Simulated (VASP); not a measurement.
# Si5P2 (P6/mmm) in VASP: single point with PBE

Aim: the single point of Si5P2 with PBE.

Everything below comes from runs of VASP 6.6.1. Logs are shortened: lines on timing, memory, paths and dates and some standing lists are left out, and cuts for length are marked.

## (1) The cell of the first run

Symmetry: P6/mmm, No. 191, hexagonal system. The conventional cell has a = 5.058 Å, b = 5.058 Å, c = 8.837 Å, α = 90.00°, β = 90.00°, γ = 120.00°. Within 3.3 Å of Si (site symmetry mmm) lie 6 Si at 2.53 Å. Within 3.1 Å of Si (site symmetry 6/mmm) lie 2 P at 2.34 Å and 6 Si at 2.53 Å. Within 2.7 Å of Si (site symmetry 6/mmm) lie 2 P at 2.07 Å. Within 2.7 Å of P (site symmetry 6mm) lie 2 Si at 2.07 to 2.34 Å.

The cell was generated, and may not be a known phase.

## (2) Single point, PBE

Input file INCAR:

```
ALGO = Normal ; EDIFF = 1E-6
ENCUT = 500 ; GGA = PE
GGA_COMPAT = False ; ISIF = 2
ISMEAR = 0 ; LASPH = True
LCHARG = True ; LELF = True
LREAL = False ; LVHAR = True
LWAVE = False ; NBANDS = 24
NELM = 120 ; PREC = Accurate
SIGMA = 0.2
```

Input file KPOINTS:

```
k-points
0
Gamma
  4 4 3
```

Input file POSCAR:

```
Si5P2
1.0
    5.0575669530      0.0000000000      0.0000000000
   -2.5287834765      4.3799814626      0.0000000000
    0.0000000000      0.0000000000      8.8365303160
Si P
5 2
Direct
    0.5000000000      0.0000000000      0.0000000000
    0.0000000000      0.5000000000      0.0000000000
    0.5000000000      0.5000000000      0.0000000000
    0.0000000000      0.0000000000      0.0000000000
    0.0000000000      0.0000000000      0.5000000000
    0.0000000000      0.0000000000      0.2653263737
    0.0000000000      0.0000000000      0.7346736263
```

Potentials or basis: VASP PAW PBE potentials, release 64 (Si, P).

Launch:

```console
cat potpaw_PBE.64/Si/POTCAR potpaw_PBE.64/P/POTCAR > POTCAR
mpirun -np 1 vasp_std > vasp.out
```

OUTCAR:

```text
EDIFF = 1E-6
   ENCUT = 500
   GGA = PE
   ISIF = 2
   ISMEAR = 0
   LASPH = True
   LREAL = False
   NELM = 120
   PREC = Accurate

 ion  position               nearest neighbor table
   1  0.500  0.000  0.000-   2 2.53   3 2.53   3 2.53   2 2.53   4 2.53   4 2.53
   2  0.000  0.500  0.000-   1 2.53   4 2.53   4 2.53   1 2.53   3 2.53   3 2.53
   3  0.500  0.500  0.000-   1 2.53   4 2.53   1 2.53   4 2.53   2 2.53   2 2.53
   4  0.000  0.000  0.000-   6 2.34   7 2.34   2 2.53   3 2.53   2 2.53   3 2.53   1 2.53   1 2.53

   5  0.000  0.000  0.500-   6 2.07   7 2.07
   6  0.000  0.000  0.265-   5 2.07   4 2.34
   7  0.000  0.000  0.735-   5 2.07   4 2.34

  LATTYP: Found a hexagonal cell.
 ALAT       =     5.0575669530
 C/A-ratio  =     1.7471899825

  Lattice vectors:

 A1 = (   5.0575669530,   0.0000000000,   0.0000000000)
 A2 = (  -2.5287834765,   4.3799814626,   0.0000000000)
 A3 = (   0.0000000000,   0.0000000000,   8.8365303160)

Analysis of symmetry for initial positions (statically):
=====================================================================
 Subroutine PRICEL returns:
 Original cell was already a primitive cell.

 Routine SETGRP: Setting up the symmetry group for a
 hexagonal supercell.

 Subroutine GETGRP returns: Found 24 space group operations
 (whereof 24 operations were pure point group operations)
 out of a pool of 24 trial point group operations.

The static configuration has the point symmetry D_6h.

Analysis of symmetry for dynamics (positions and initial velocities):
=====================================================================
 Subroutine PRICEL returns:
 Original cell was already a primitive cell.

 Routine SETGRP: Setting up the symmetry group for a
 hexagonal supercell.

 Subroutine GETGRP returns: Found 24 space group operations
 (whereof 24 operations were pure point group operations)
 out of a pool of 24 trial point group operations.

The dynamic configuration has the point symmetry D_6h.

 Subroutine INISYM returns: Found 24 space group operations
 (whereof 24 operations are pure point group operations),
 and found     1 'primitive' translations

----------------------------------------------------------------------------------------

[... 85 lines left out ...]
   EDIFF  = 0.1E-05   stopping-criterion for ELM
   LREAL  =      F    real-space projection
   EDIFFG = 0.1E-04   stopping-criterion for IOM
   NSW    =      0    number of steps for IOM
   IBRION =     -1    ionic relax: 0-MD 1-quasi-New 2-CG
   NFREE  =      0    steps in history (QN), initial steepest desc. (CG)
   ISIF   =      2    stress and relaxation
   ISYM   =      2    0-nonsym 1-usesym 2-fastsym
   POTIM  = 0.5000    time-step for ionic-motion
   TEBEG  =    0.0;   TEEND  =   0.0 temperature during run
   PSTRESS=    0.0 pullay stress
   NELECT =      30.0000    total number of electrons
   NUPDOWN=      -1.0000    fix difference up-down
   EMIN   =  10.00;   EMAX   =-10.00  energy-range for DOS
   EFERMI =   0.00;   METHOD = LEGACY
   ISMEAR =     0;   SIGMA  =   0.20  broadening in eV -4-tet -1-fermi 0-gaus
   EFERMI_NEDOS =   21; number of points for ismear=-14 and -15
   IALGO  =     38    algorithm
   IMIX   =      4    mixing-type and parameters
     AMIX     =   0.40;   BMIX     =  1.00
     AMIX_MAG =   1.60;   BMIX_MAG =  1.00
  volume/ion in A,a.u.               =      27.96       188.71
  Fermi-wavevector in a.u.,A,eV,Ry     =   0.876093  1.655575 10.442992  0.767538
  Thomas-Fermi vector in A             =   1.995855
   LORBIT       =      0    0 simple, 1 ext, 2 COOP (PROOUT), +10 PAW based schemes
   GGA     = PE    functional components
   LHFCALC =     F    Hartree Fock is set to
   AEXX    =    0.0000 exact exchange contribution
   IVDW    =     0    specifies the selected vdW correction
   LEPSILON=     F    determine dielectric tensor
   LRPA    =     F    only Hartree local field effects (RPA)
 non-spin polarized calculation
 Gauss-broadening in eV      SIGMA  =   0.20
  energy-cutoff  :      500.00
  volume of cell :      195.75
 maximum number of plane-waves:      4984
 NGX is ok and might be reduce to    40

 number of electron      29.9999998 magnetization

 Free energy of the ion-electron system (eV)
  ---------------------------------------------------
  ext. energy  EPLUGINS =         0.00000000
  ---------------------------------------------------
  free energy    TOTEN  =       -30.56192111 eV

  energy without entropy =      -30.46193706  energy(sigma->0) =      -30.51192908

 E-fermi :   2.4908     XC(G=0):  -7.7393

 val. band max:        2.4271225442   @ k =   0.2500   0.0000   0.0000
 cond. band min:       2.5023236088   @ k =   0.2500   0.2500   0.3333
 fundamental gap:      0.0752010646
 Fermi energy:         2.4907940718

 k-point     1 :       0.0000    0.0000    0.0000
  band No.  band energies     occupation
      1     -10.5000      2.00000
      2      -8.1044      2.00000
      3      -7.7954      2.00000
      4      -4.2856      2.00000
      5      -3.1652      2.00000
      6      -3.1652      2.00000
[... 205 lines left out ...]
     23       7.1721      0.00000
     24       7.2410      0.00000

------------------------ aborting loop because EDIFF is reached ----------------------------------------

  FORCE on cell =-STRESS in cart. coord.  units (eV):
  Direction    XX          YY          ZZ          XY          YZ          ZX
  --------------------------------------------------------------------------------------
  -------------------------------------------------------------------------------------
  Total       -0.0371441     -0.0371441     -0.1346224      0.0000000      0.0000000      0.0000000
  in kB       -0.3040215     -0.3040215     -1.1018743      0.0000000      0.0000000      0.0000000
  external PRESSURE =      -0.5699724 kB  Pullay stress =       0.0000000 kB

 VOLUME and BASIS-vectors are now :
 -----------------------------------------------------------------------------
  energy-cutoff  :      500.00
  volume of cell :      195.75
      direct lattice vectors                 reciprocal lattice vectors
     5.057566953  0.000000000  0.000000000     0.197723532  0.114155734  0.000000000
    -2.528783477  4.379981463  0.000000000     0.000000000  0.228311469  0.000000000
     0.000000000  0.000000000  8.836530316     0.000000000  0.000000000  0.113166590

 POSITION                                       TOTAL-FORCE (eV/Angst)
 -----------------------------------------------------------------------------------
      2.52878      0.00000      0.00000         0.000000      0.000000      0.000000
     -1.26439      2.18999      0.00000         0.000000      0.000000      0.000000
      1.26439      2.18999      0.00000         0.000000      0.000000      0.000000
      0.00000      0.00000      0.00000         0.000000      0.000000      0.000000
      0.00000      0.00000      4.41827         0.000000      0.000000      0.000000
      0.00000      0.00000      2.34456         0.000000     -0.000000      0.038363
      0.00000      0.00000      6.49197        -0.000000     -0.000000     -0.038363
 -----------------------------------------------------------------------------------
    total drift:                                0.000000     -0.000000     -0.000000

  FREE ENERGIE OF THE ION-ELECTRON SYSTEM (eV)
  ---------------------------------------------------
  free  energy   TOTEN  =       -30.5619211053 eV

  energy  without entropy=      -30.4619370578  energy(sigma->0) =      -30.51192908
```

Wall time 42 s (1 thread of Intel Xeon 8481C, shared host); peak memory 0.3 GiB.

What came out:

- Free energy: -30.5619 eV
- Pressure: -0.1 GPa
- Largest force: 0.038 eV/Å
- Band gap on the k mesh: zero (bands 15 and 16 overlap by 1.51 eV)

Forces in eV/Å, atoms in the order of the input:
```
Si   0.000  0.000  0.000
Si   0.000  0.000  0.000
Si   0.000  0.000  0.000
Si   0.000  0.000  0.000
Si   0.000  0.000  0.000
P    0.000  0.000  0.038
P    0.000  0.000 -0.038
```

Levels at points of the mesh, in eV from the Fermi level:
```csv
k point,band 12,band 13,band 14,band 15,band 16,band 17,band 18,band 19
"(0.00, 0.00, 0.00)",-1.23,-1.15,-1.15,-0.89,-0.89,2.31,2.31,2.46
"(0.50, 0.00, 0.00)",-1.33,-0.23,-0.09,0.05,0.26,0.55,0.82,2.57
```

The gap in the log of VASP goes by the Fermi energy; the results here count the filled bands.